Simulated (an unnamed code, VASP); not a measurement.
Two plane-wave programs on Cu

```
CELL_PARAMETERS angstrom
0.00000 1.75981 1.75981
1.75981 0.00000 1.75981
1.75981 1.75981 0.00000
ATOMIC_POSITIONS crystal
Cu 0.00000 0.00000 0.00000
```

Alike in both runs: functional LDA; k mesh 10 × 10 × 10; occupations gaussian, width 0.1 eV; no spin polarisation.

The unnamed code relaxed the structure, and its values are those at the end. VASP's run is a single point on that final structure, the one shown.

|  | VASP | unnamed code |
| --- | --- | --- |
| version | VASP 6.6.1 | unnamed code |
| potentials or method | VASP PAW LDA potentials, release 64 (Cu_sv_GW), cutoff 700 eV | scalar-relativistic, plane waves, PAW |
| valence electrons in the cell | 19 | 19 |

|  | VASP | unnamed code | unnamed code less VASP |
| --- | --- | --- | --- |
| gap on the k mesh at the Fermi level (eV) | none | none | - |
| pressure (GPa) | -4.3 | -0.3 | +4.07 |

LDA's correlation is that of Perdew and Zunger in VASP and of Perdew and Wang (1992) in the unnamed code. A gap of «none» marks a metal or a gap that the smearing closes. One of these differences is far larger than is usual between the two programs; its cause wasn't traced.

How long it took:

- unnamed code: 0.85 s of wall time on 4 threads of an AMD EPYC 9R45 (Zen 5), started by `dft run input.yaml --threads 4 --pin off --max-ram 10240MiB --backend cpu --events-out ev --progress --plain --runs-dir out`.

Each time is that of a single run on a shared host, so it is rough. The unnamed code's time covers its whole relaxation, of 5 steps. The unnamed code was a development build. These times show the scale of the cost.
